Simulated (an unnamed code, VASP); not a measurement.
# Two plane-wave programs on Rb

```
CELL_PARAMETERS angstrom
7.01307 0.00000 7.01307
7.01307 7.01307 0.00000
0.00000 7.01307 7.01307
ATOMIC_POSITIONS crystal
Rb 0.00000 0.00000 0.00000
Rb 0.00000 0.50000 0.00000
Rb 0.50000 0.00000 0.00000
Rb 0.50000 0.50000 0.00000
Rb 0.00000 0.00000 0.50000
Rb 0.00000 0.50000 0.50000
Rb 0.50000 0.00000 0.50000
Rb 0.50000 0.50000 0.50000
```

Alike in both runs: functional PBE; dispersion D3(BJ); k mesh 6 × 6 × 6; occupations gaussian, width 0.1 eV; no spin polarisation.

The unnamed code relaxed the structure, and its values are those at the end. VASP's run is a single point on that final structure, the one shown.

```csv
,VASP,unnamed code
version,VASP 6.6.1,unnamed code
potentials or method,"VASP PAW PBE potentials, release 64 (Rb_sv)","scalar-relativistic, plane waves, PAW"
plane-wave cutoff (eV),520,420
valence electrons in the cell,72,72
```

```tsv
	VASP	unnamed code	unnamed code less VASP
gap on the k mesh at the Fermi level (eV)	none	none	-
pressure (GPa)	0.0	0.0	0.00
```

A gap of «none» marks a metal or a gap that the smearing closes.

Run times:

|  | unnamed code | VASP |
| --- | --- | --- |
| wall time | 38 s | not given |
| run on | 1 thread | 1 core |
| processor | Intel Xeon 6975P-C (Granite Rapids) | Intel Xeon Platinum 8259CL (Skylake/Cascade Lake) |
| launch command | `dft run input.yaml --threads 1 --pin off --max-ram 2560MiB --backend cpu --events-out ev --progress --plain --runs-dir out` | `mpirun -np 1 vasp_std > vasp.out` |

Each time is that of a single run on a host shared with other jobs, which can slow it. The unnamed code's time covers its whole relaxation, of 2 steps. The unnamed code was a development build. These times show the scale of the cost.
